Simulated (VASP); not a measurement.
Input of a VASP 6.6.1 run:

INCAR

```
SYSTEM = Si
ALGO     = Normal         ! electronic algorithm
EDIFF    = 1E-6           ! SCF threshold, eV
ENCUT    = 520            ! plane-wave cutoff, eV
ISIF     = 2              ! what is computed and relaxed
ISMEAR   = 0              ! smearing method
LASPH    = .True.         ! aspherical terms in the spheres
LCHARG   = .False.        ! write CHGCAR
LREAL    = .False.        ! projectors in reciprocal space
LWAVE    = .False.        ! write WAVECAR
NBANDS   = 11             ! bands
NELM     = 80             ! most SCF steps
PREC     = Accurate       ! precision mode
SIGMA    = 0.15           ! smearing width, eV
```

Contents of KPOINTS:

```
k-points
0
Gamma
  24 24 14
  0 0 0
```

Contents of POSCAR:

```
Si
1.0
   -1.6356629409     -1.6356629409      1.3048122898
   -1.6356629409      1.6356629409      1.3048122898
   -3.2713258818      0.0000000000     -2.6096245796
Si
2
Direct
    0.4539017970      0.4539017970      0.4939934019
    0.0460982030      0.0460982030      0.0060065981
```

Potentials or basis: VASP PAW LDA potentials, release 64 (Si).

Launch:

```bash
$ cat potpaw_LDA.64/Si/POTCAR > POTCAR
$ mpirun -np 1 vasp_std > vasp.out
```

Task: Predict the largest force.

Result: 0.166 eV/Å.

Task: What does it give for the pressure?

Result: 1.4 GPa.

Stress tensor (GPa, compression positive):
```
0.36 0.00 1.46
0.00 0.47 0.00
1.46 0.00 3.41
```

Caveat: the cell differs from its parent crystal (atoms displaced along a vibrational mode).

Run time: the LDA single point behind this (2 atoms in its input) took 4.8 min of wall time on one MPI rank of Intel Xeon 6975P-C. The host was shared with other jobs.
